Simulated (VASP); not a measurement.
# SnBi3O (P4mm) in VASP: a series of runs

Runs on SnBi3O. Level: PBE. Tasks: single point.

Everything below comes from runs of VASP 6.6.1. Logs are shortened: lines on timing, memory, paths and dates and some standing lists are left out, and cuts for length are marked.

## (1) The cell of the first run

Symmetry: P4mm, No. 99, tetragonal system. The conventional cell has a = 5.038 Å, b = 5.038 Å, c = 8.323 Å, α = 90.00°, β = 90.00°, γ = 90.00°. Sn (site symmetry 4mm) has 1 O at 1.98 Å within 2.6 Å. Within 4.3 Å of Bi (site symmetry 2mm) lie 2 Sn at 3.26 Å and 6 Bi at 3.29 to 3.56 Å. Bi (site symmetry 4mm) has 1 O at 2.17 Å within 2.9 Å. Within 2.6 Å of O (site symmetry 4mm) lie 1 Sn at 1.98 Å and 1 Bi at 2.17 Å.

The cell was generated, and may not be a known phase.

## (2) Single point, PBE

INCAR

```
SYSTEM = SnBi3O
ALGO     = Normal         ! electronic algorithm
EDIFF    = 1E-6           ! SCF threshold, eV
ENCUT    = 520            ! plane-wave cutoff, eV
GGA      = PE             ! functional
ISIF     = 2              ! what is computed and relaxed
ISMEAR   = 0              ! smearing method
LASPH    = .TRUE.         ! aspherical terms in the spheres
LCHARG   = .TRUE.         ! write CHGCAR
LELF     = .TRUE.         ! ELF
LREAL    = .FALSE.        ! projectors in reciprocal space
LVHAR    = .TRUE.       
LWAVE    = .FALSE.        ! write WAVECAR
NBANDS   = 40             ! bands
NELM     = 100            ! most SCF steps
PREC     = Accurate       ! precision mode
SIGMA    = 0.1            ! smearing width, eV
```

KPOINTS

```
k-points
0
G
  8 8 6
  0 0 0
```

POSCAR

```
SnBi3O
1.0
    5.0381960763      0.0000000000      0.0000000000
    0.0000000000      5.0381960763      0.0000000000
    0.0000000000      0.0000000000      8.3233666435
Sn Bi O
1 3 1
Direct
    0.5000000000      0.5000000000      0.1130352441
    0.5000000000      0.0000000000      0.8647314411
    0.0000000000      0.5000000000      0.8647314411
    0.5000000000      0.5000000000      0.6112264701
    0.5000000000      0.5000000000      0.3510455535
```

Potentials or basis: VASP PAW PBE potentials, release 64 (Sn_d, Bi_d, O).

The run is started by

```
cat potpaw_PBE.64/Sn_d/POTCAR potpaw_PBE.64/Bi_d/POTCAR potpaw_PBE.64/O/POTCAR > POTCAR
mpirun -np 1 vasp_std > vasp.out
```

OUTCAR:

```text
SYSTEM = SnBi3O
   EDIFF = 1E-6
   ENCUT = 520
   GGA = PE
   ISIF = 2
   ISMEAR = 0
   LASPH = .TRUE.
   LREAL = .FALSE.
   NELM = 100
   PREC = Accurate

 ion  position               nearest neighbor table
   1  0.500  0.500  0.113-   5 1.98   3 3.26   2 3.26   2 3.26   3 3.26
   2  0.500  0.000  0.865-   1 3.26   1 3.26   4 3.29   4 3.29   3 3.56   3 3.56   3 3.56   3 3.56

   3  0.000  0.500  0.865-   1 3.26   1 3.26   4 3.29   4 3.29   2 3.56   2 3.56   2 3.56   2 3.56

   4  0.500  0.500  0.611-   5 2.17   3 3.29   2 3.29   2 3.29   3 3.29
   5  0.500  0.500  0.351-   1 1.98   4 2.17

  LATTYP: Found a simple tetragonal cell.
 ALAT       =     5.0381960763
 C/A-ratio  =     1.6520529407

  Lattice vectors:

 A1 = (   5.0381960763,   0.0000000000,   0.0000000000)
 A2 = (   0.0000000000,   5.0381960763,   0.0000000000)
 A3 = (   0.0000000000,   0.0000000000,   8.3233666435)

Analysis of symmetry for initial positions (statically):
=====================================================================
 Subroutine PRICEL returns:
 Original cell was already a primitive cell.

 Routine SETGRP: Setting up the symmetry group for a
 simple tetragonal supercell.

 Subroutine GETGRP returns: Found  8 space group operations
 (whereof  8 operations were pure point group operations)
 out of a pool of 16 trial point group operations.

The static configuration has the point symmetry C_4v.

Analysis of symmetry for dynamics (positions and initial velocities):
=====================================================================
 Subroutine PRICEL returns:
 Original cell was already a primitive cell.

 Routine SETGRP: Setting up the symmetry group for a
 simple tetragonal supercell.

 Subroutine GETGRP returns: Found  8 space group operations
 (whereof  8 operations were pure point group operations)
 out of a pool of 16 trial point group operations.

The dynamic configuration has the point symmetry C_4v.

 Subroutine INISYM returns: Found  8 space group operations
 (whereof  8 operations are pure point group operations),
 and found     1 'primitive' translations

----------------------------------------------------------------------------------------

                                     Primitive cell

  volume of cell :     211.2755

  direct lattice vectors                    reciprocal lattice vectors
     5.038196076  0.000000000  0.000000000     0.198483740  0.000000000  0.000000000
     0.000000000  5.038196076  0.000000000     0.000000000  0.198483740  0.000000000
     0.000000000  0.000000000  8.323366643     0.000000000  0.000000000  0.120143692

  length of vectors
     5.038196076  5.038196076  8.323366643     0.198483740  0.198483740  0.120143692

  position of ions in fractional coordinates (direct lattice)
     0.500000000  0.500000000  0.113035244
     0.500000000  0.000000000  0.864731441
     0.000000000  0.500000000  0.864731441
     0.500000000  0.500000000  0.611226470
     0.500000000  0.500000000  0.351045554

  ion indices of the primitive-cell ions
   primitive index   ion index
                 1           1
                 2           2
                 3           3
                 4           4
                 5           5

----------------------------------------------------------------------------------------

 KPOINTS: k-points

Automatic generation of k-mesh.
 Grid dimensions read from file:
 generate k-points for:    8    8    6

 Generating k-lattice:

  Cartesian coordinates                     Fractional coordinates (reciprocal lattice)
     0.024810467  0.000000000  0.000000000     0.125000000  0.000000000  0.000000000
     0.000000000  0.024810467  0.000000000     0.000000000  0.125000000  0.000000000
     0.000000000  0.000000000  0.020023949     0.000000000  0.000000000  0.166666667

  Length of vectors
     0.024810467  0.024810467  0.020023949

  Shift w.r.t. Gamma in fractional coordinates (k-lattice)
     0.000000000  0.000000000  0.000000000

 Subroutine IBZKPT returns following result:
 ===========================================

 Found     60 irreducible k-points:

 Following reciprocal coordinates:
            Coordinates               Weight
  0.000000  0.000000  0.000000      1.000000
  0.125000  0.000000  0.000000      4.000000
  0.250000  0.000000  0.000000      4.000000
  0.375000  0.000000  0.000000      4.000000
  0.500000  0.000000  0.000000      2.000000
  0.125000  0.125000  0.000000      4.000000
[... 16 lines left out ...]
  0.375000  0.125000  0.166667     16.000000
  0.500000  0.125000  0.166667      8.000000
 [... further k-points ...]
   k-points           NKPTS =     60   k-points in BZ     NKDIM =     60   number of bands    NBANDS=     40
   number of dos      NEDOS =    301   number of ions     NIONS =      5
   total plane-waves  NPLWV = 102400
   dimension x,y,z NGX =    40 NGY =   40 NGZ =   64
   dimension x,y,z NGXF=    80 NGYF=   80 NGZF=  128
   ions per type =               1   3   1
   NGX,Y,Z   is equivalent  to a cutoff of  13.20, 13.20, 12.78 a.u.
   NGXF,Y,Z  is equivalent  to a cutoff of  26.40, 26.40, 25.57 a.u.
 SYSTEM =  SnBi3O
   PREC   = accura    normal or accurate (medium, high low for compatibility)
   ISTART =      0    job   : 0-new  1-cont  2-samecut
   ICHARG =      2    charge: 1-file 2-atom 10-const
   ISPIN  =      1    spin polarized calculation?
   LNONCOLLINEAR =      F non collinear calculations
   LSORBIT =      F    spin-orbit coupling
   LASPH  =      T    aspherical Exc in radial PAW
   ENCUT  =  520.0 eV  38.22 Ry    6.18 a.u.   9.37  9.37 15.48*2*pi/ulx,y,z
   NELM   =    100;   NELMIN=  2; NELMDL= -5     # of ELM steps
   EDIFF  = 0.1E-05   stopping-criterion for ELM
   LREAL  =      F    real-space projection
   EDIFFG = 0.1E-04   stopping-criterion for IOM
   NSW    =      0    number of steps for IOM
   IBRION =     -1    ionic relax: 0-MD 1-quasi-New 2-CG
   NFREE  =      0    steps in history (QN), initial steepest desc. (CG)
   ISIF   =      2    stress and relaxation
   ISYM   =      2    0-nonsym 1-usesym 2-fastsym
   POTIM  = 0.5000    time-step for ionic-motion
   TEBEG  =    0.0;   TEEND  =   0.0 temperature during run
   PSTRESS=    0.0 pullay stress
   NELECT =      65.0000    total number of electrons
   NUPDOWN=      -1.0000    fix difference up-down
   EMIN   =  10.00;   EMAX   =-10.00  energy-range for DOS
   EFERMI =   0.00;   METHOD = LEGACY
   ISMEAR =     0;   SIGMA  =   0.10  broadening in eV -4-tet -1-fermi 0-gaus
   EFERMI_NEDOS =   21; number of points for ismear=-14 and -15
   IALGO  =     38    algorithm
   IMIX   =      4    mixing-type and parameters
     AMIX     =   0.40;   BMIX     =  1.00
     AMIX_MAG =   1.60;   BMIX_MAG =  1.00
  volume/ion in A,a.u.               =      42.26       285.15
  Fermi-wavevector in a.u.,A,eV,Ry     =   1.105171  2.088471 16.618202  1.221403
  Thomas-Fermi vector in A             =   2.241655
   LORBIT       =      0    0 simple, 1 ext, 2 COOP (PROOUT), +10 PAW based schemes
   GGA     = PE    functional components
   LHFCALC =     F    Hartree Fock is set to
   AEXX    =    0.0000 exact exchange contribution
   IVDW    =     0    specifies the selected vdW correction
   LEPSILON=     F    determine dielectric tensor
   LRPA    =     F    only Hartree local field effects (RPA)
 non-spin polarized calculation
 Gauss-broadening in eV      SIGMA  =   0.10
  energy-cutoff  :      520.00
  volume of cell :      211.28
 maximum number of plane-waves:      5718
 NGX is ok and might be reduce to    40

 number of electron      65.0000036 magnetization

 Free energy of the ion-electron system (eV)
  ---------------------------------------------------
  ext. energy  EPLUGINS =         0.00000000
  ---------------------------------------------------
  free energy    TOTEN  =       -20.86715544 eV

  energy without entropy =      -20.86120719  energy(sigma->0) =      -20.86418131

 E-fermi :   3.0254     XC(G=0):  -7.4217

 val. band max:        3.0237003139   @ k =   0.3750   0.3750   0.5000
 cond. band min:       3.0401268528   @ k =   0.2500   0.0000   0.0000
 fundamental gap:      0.0164265389
 Fermi energy:         3.0253706841

 k-point     1 :       0.0000    0.0000    0.0000
  band No.  band energies     occupation
      1     -20.2706      2.00000
      2     -20.1792      2.00000
      3     -20.1716      2.00000
      4     -20.1716      2.00000
      5     -20.1684      2.00000
      6     -19.8677      2.00000
[... 32 lines left out ...]
     39       6.6075      0.00000
     40       6.8119      0.00000

 k-point     2 :       0.1250    0.0000    0.0000
  band No.  band energies     occupation
      1     -20.2700      2.00000
      2     -20.1804      2.00000
      3     -20.1717      2.00000
      4     -20.1691      2.00000
      5     -20.1683      2.00000
      6     -19.8612      2.00000
[... 32 lines left out ...]
     39       6.5568      0.00000
     40       7.0480      0.00000

 k-point     3 :       0.2500    0.0000    0.0000
  band No.  band energies     occupation
      1     -20.2685      2.00000
      2     -20.1818      2.00000
      3     -20.1719      2.00000
      4     -20.1681      2.00000
      5     -20.1647      2.00000
      6     -19.8423      2.00000
[... 32 lines left out ...]
     39       6.5507      0.00000
     40       7.4112      0.00000

 k-point     4 :       0.3750    0.0000    0.0000
  band No.  band energies     occupation
      1     -20.2670      2.00000
      2     -20.1822      2.00000
      3     -20.1721      2.00000
      4     -20.1680      2.00000
      5     -20.1614      2.00000
      6     -19.8138      2.00000
[... 32 lines left out ...]
     39       6.6071      0.00000
     40       7.6736      0.00000
[... 772 lines left out ...]
     39       6.2047      0.00000
     40       7.1924      0.00000

 k-point    23 :       0.3750    0.1250    0.1667
  band No.  band energies     occupation
      1     -20.2660      2.00000
      2     -20.1830      2.00000
      3     -20.1700      2.00000
      4     -20.1680      2.00000
      5     -20.1615      2.00000
      6     -19.8175      2.00000
[... 32 lines left out ...]
     39       6.6581      0.00000
     40       7.5694      0.00000

 k-point    24 :       0.5000    0.1250    0.1667
  band No.  band energies     occupation
      1     -20.2654      2.00000
      2     -20.1830      2.00000
      3     -20.1700      2.00000
      4     -20.1680      2.00000
      5     -20.1603      2.00000
      6     -19.7920      2.00000
[... 32 lines left out ...]
     39       6.8019      0.00000
     40       7.9344      0.00000

 [... further k-points ...]

------------------------ aborting loop because EDIFF is reached ----------------------------------------

  FORCE on cell =-STRESS in cart. coord.  units (eV):
  Direction    XX          YY          ZZ          XY          YZ          ZX
  --------------------------------------------------------------------------------------
  -------------------------------------------------------------------------------------
  Total       -0.0763235     -0.0763235      0.0700677      0.0000000      0.0000000      0.0000000
  in kB       -0.5787879     -0.5787879      0.5313486      0.0000000      0.0000000      0.0000000
  external PRESSURE =      -0.2087424 kB  Pullay stress =       0.0000000 kB

 VOLUME and BASIS-vectors are now :
 -----------------------------------------------------------------------------
  energy-cutoff  :      520.00
  volume of cell :      211.28
      direct lattice vectors                 reciprocal lattice vectors
     5.038196076  0.000000000  0.000000000     0.198483740  0.000000000  0.000000000
     0.000000000  5.038196076  0.000000000     0.000000000  0.198483740  0.000000000
     0.000000000  0.000000000  8.323366643     0.000000000  0.000000000  0.120143692

 POSITION                                       TOTAL-FORCE (eV/Angst)
 -----------------------------------------------------------------------------------
      2.51910      2.51910      0.94083         0.000000      0.000000     -0.062391
      2.51910      0.00000      7.19748         0.000000      0.000000     -0.003098
      0.00000      2.51910      7.19748         0.000000      0.000000     -0.003098
      2.51910      2.51910      5.08746        -0.000000     -0.000000      0.030321
      2.51910      2.51910      2.92188         0.000000      0.000000      0.038266
 -----------------------------------------------------------------------------------
    total drift:                               -0.000000      0.000000     -0.000057

  FREE ENERGIE OF THE ION-ELECTRON SYSTEM (eV)
  ---------------------------------------------------
  free  energy   TOTEN  =       -20.8671554378 eV

  energy  without entropy=      -20.8612071880  energy(sigma->0) =      -20.86418131
```

It took 19 min on 1 thread of Intel Xeon 8481C, shared host; peak memory 0.62 GiB.

What came out:

* Free energy: -20.8672 eV
* Pressure: 0.0 GPa
* Largest force: 0.062 eV/Å
* Band gap on the k mesh: zero (an odd number of electrons rules out a gap without spin polarisation)

Forces on the atoms (eV/Å):
```
Sn   0.000  0.000 -0.062
Bi   0.000  0.000 -0.003
Bi   0.000  0.000 -0.003
Bi   0.000  0.000  0.030
O    0.000  0.000  0.038
```

Stress tensor (GPa, compression positive):
```
-0.06  0.00  0.00
 0.00 -0.06  0.00
 0.00  0.00  0.05
```

Levels at points of the mesh, in eV from the Fermi level:
```tsv
k point	band 28	band 29	band 30	band 31	band 32	band 33	band 34	band 35	band 36	band 37
(0.00, 0.00, 0.00)	-3.65	-2.53	-2.53	-0.03	-0.03	0.10	0.42	0.66	1.61	1.61
(0.50, 0.00, 0.00)	-3.21	-2.98	-1.96	-1.35	-0.75	-0.56	0.21	0.67	0.87	3.61
(0.50, 0.50, 0.00)	-3.16	-3.16	-2.81	-2.81	-2.28	0.93	0.93	2.93	3.36	3.80
(0.00, 0.00, 0.50)	-3.33	-3.05	-3.05	-0.47	0.08	0.50	0.50	1.48	1.48	1.75
(0.50, 0.00, 0.50)	-3.04	-2.48	-2.10	-0.83	-0.56	-0.40	0.33	0.75	0.81	2.50
(0.50, 0.50, 0.50)	-3.63	-3.41	-2.00	-2.00	-0.09	0.30	0.30	2.65	2.93	3.02
```

Caveat: spin-orbit coupling is left out, which moves the levels of the heavy elements.

## (3) Single point, PBE

This run uses another cell than the first one, of 31.00 Å³/atom.

INCAR

```
SYSTEM = SnBi3O
PREC = Accurate
ENCUT = 520
EDIFF = 1E-6
ISMEAR = 0
SIGMA = 0.1
LREAL = .False.
LASPH = .True.
NELM = 80
ALGO = Normal
ISIF = 2
LWAVE = .False.
LCHARG = .True.
GGA = PE
LELF = .True.
LVHAR = .True.
NBANDS = 40
```

KPOINTS

```
Automatic mesh
0
Gamma
  4 4 2
  0 0 0
```

POSCAR

```
SnBi3O
1.0
    4.2066440300      0.0000000000      0.0000000000
    0.0000000000      4.2066440300      0.0000000000
    0.0000000000      0.0000000000      8.7593850500
Sn Bi O
1 3 1
Direct
    0.5000000000      0.5000000000      0.1518295900
    0.5000000000      0.0000000000      0.8440174300
    0.0000000000      0.5000000000      0.8440174300
    0.5000000000      0.5000000000      0.6539363200
    0.5000000000      0.5000000000      0.3109693800
```

Potentials or basis: VASP PAW PBE potentials, release 64 (Sn_d, Bi_d, O).

The run is started by

```
cat potpaw_PBE.64/Sn_d/POTCAR potpaw_PBE.64/Bi_d/POTCAR potpaw_PBE.64/O/POTCAR > POTCAR
mpirun -np 1 vasp_std > vasp.out
```

It took 1.8 min on 1 thread of Oxide Virtual Turin-like, shared host; peak memory 0.24 GiB.

Results (log left out):

```
Free energy            : -8.0731 eV
Pressure               : 44.5 GPa
Largest force          : 44.041 eV/Å
Band gap on the k mesh : zero (an odd number of electrons rules out a gap without spin polarisation)
```

Forces on the atoms (eV/Å):
```
Sn    0.000   0.000 -43.251
Bi    0.000   0.000   4.494
Bi    0.000   0.000   4.494
Bi    0.000   0.000  -9.779
O     0.000   0.000  44.041
```

Stress tensor (GPa, compression positive):
```
25.35  0.00  0.00
 0.00 25.35  0.00
 0.00  0.00 82.78
```

Levels at points of the mesh, in eV from the Fermi level:
| k point | band 28 | band 29 | band 30 | band 31 | band 32 | band 33 | band 34 | band 35 | band 36 | band 37 |
| --- | --- | --- | --- | --- | --- | --- | --- | --- | --- | --- |
| (0.00, 0.00, 0.00) | -4.67 | -4.67 | -4.64 | -0.98 | -0.16 | 0.29 | 0.58 | 0.58 | 2.82 | 2.86 |
| (0.50, 0.00, 0.00) | -4.55 | -3.94 | -3.66 | -2.54 | -1.25 | -0.80 | -0.11 | 0.64 | 1.85 | 3.18 |
| (0.50, 0.50, 0.00) | -5.30 | -4.96 | -4.15 | -4.15 | -2.77 | 0.69 | 0.69 | 1.92 | 3.44 | 3.74 |
| (0.00, 0.00, 0.50) | -4.73 | -4.73 | -3.56 | -1.74 | -0.21 | 0.28 | 0.69 | 0.69 | 2.30 | 2.80 |
| (0.50, 0.00, 0.50) | -4.28 | -3.74 | -3.72 | -1.99 | -1.25 | -0.80 | -0.32 | 0.07 | 2.02 | 2.85 |
| (0.50, 0.50, 0.50) | -5.42 | -5.42 | -3.93 | -3.93 | -1.79 | 0.45 | 0.45 | 1.76 | 2.89 | 3.92 |

Caveat: the k points lie up to 0.37 Å⁻¹ apart, too coarse for converged energies and pressures of a metal; atoms lie so close that the PAW spheres overlap strongly, which falsifies energies and pressures; spin-orbit coupling is left out, which moves the levels of the heavy elements; forces of over 1 eV/Å act on the atoms, so gaps and moduli don't describe the material at rest.

## (4) Single point, PBE

This run uses another cell than the first one, of 40.64 Å³/atom.

INCAR

```
SYSTEM = SnBi3O
  PREC = Accurate
  ENCUT = 520
  EDIFF = 1E-6
  ISMEAR = 0
  SIGMA = 0.1
  LREAL = .False.
  LASPH = .True.
  NELM = 60
  ALGO = Normal
  ISIF = 2
  LWAVE = .False.
  LCHARG = .True.
  GGA = PE
  LELF = .True.
  LVHAR = .True.
  NBANDS = 40
```

KPOINTS is that of step 3.

POSCAR

```
SnBi3O
1.0
    4.8201939232      0.0000000000      0.0000000000
    0.0000000000      4.8201939232      0.0000000000
    0.0000000000      0.0000000000      8.7451376683
Sn Bi O
1 3 1
Direct
    0.5000000000      0.5000000000      0.1251517748
    0.5000000000      0.0000000000      0.8655882843
    0.0000000000      0.5000000000      0.8655882843
    0.5000000000      0.5000000000      0.5969978196
    0.5000000000      0.5000000000      0.3514439870
```

The run is started by

```
cat potpaw_PBE.64/Sn_d/POTCAR potpaw_PBE.64/Bi_d/POTCAR potpaw_PBE.64/O/POTCAR > POTCAR
mpirun -np 1 vasp_std > vasp.out
```

Run time: 3.1 min. Hardware: 1 thread of Oxide Virtual Turin-like, shared host; peak memory 0.29 GiB.

It converged, with:

```
Free energy            : -20.7841 eV
Pressure               : 0.0 GPa
Largest force          : 0.066 eV/Å
Band gap on the k mesh : zero (an odd number of electrons rules out a gap without spin polarisation)
```

Forces on the atoms (eV/Å):
```
Sn   0.000  0.000 -0.066
Bi   0.000  0.000 -0.006
Bi   0.000  0.000 -0.006
Bi   0.000  0.000  0.031
O    0.000  0.000  0.048
```

Stress tensor (GPa, compression positive):
```
-0.04  0.00  0.00
 0.00 -0.04  0.00
 0.00  0.00  0.08
```

Levels at points of the mesh, in eV from the Fermi level:
| k point | band 29 | band 30 | band 31 | band 32 | band 33 | band 34 | band 35 | band 36 |
| --- | --- | --- | --- | --- | --- | --- | --- | --- |
| (0.00, 0.00, 0.00) | -2.84 | -2.84 | -0.05 | -0.05 | 0.17 | 0.24 | 0.61 | 1.79 |
| (0.50, 0.00, 0.00) | -3.22 | -1.85 | -1.48 | -0.78 | -0.64 | 0.23 | 0.26 | 0.55 |
| (0.50, 0.50, 0.00) | -3.53 | -2.98 | -2.97 | -2.97 | 0.43 | 0.43 | 2.98 | 3.20 |
| (0.00, 0.00, 0.50) | -3.31 | -3.31 | -1.15 | 0.16 | 0.40 | 0.40 | 1.55 | 1.55 |
| (0.50, 0.00, 0.50) | -2.42 | -2.17 | -0.89 | -0.83 | -0.64 | -0.25 | 0.21 | 0.77 |
| (0.50, 0.50, 0.50) | -3.89 | -2.27 | -2.27 | -1.03 | -0.20 | -0.20 | 2.00 | 2.73 |

Caveat: spin-orbit coupling is left out, which moves the levels of the heavy elements.

[end of part 1 of 2]

The gap in the log of VASP goes by the Fermi energy; the results here count the filled bands.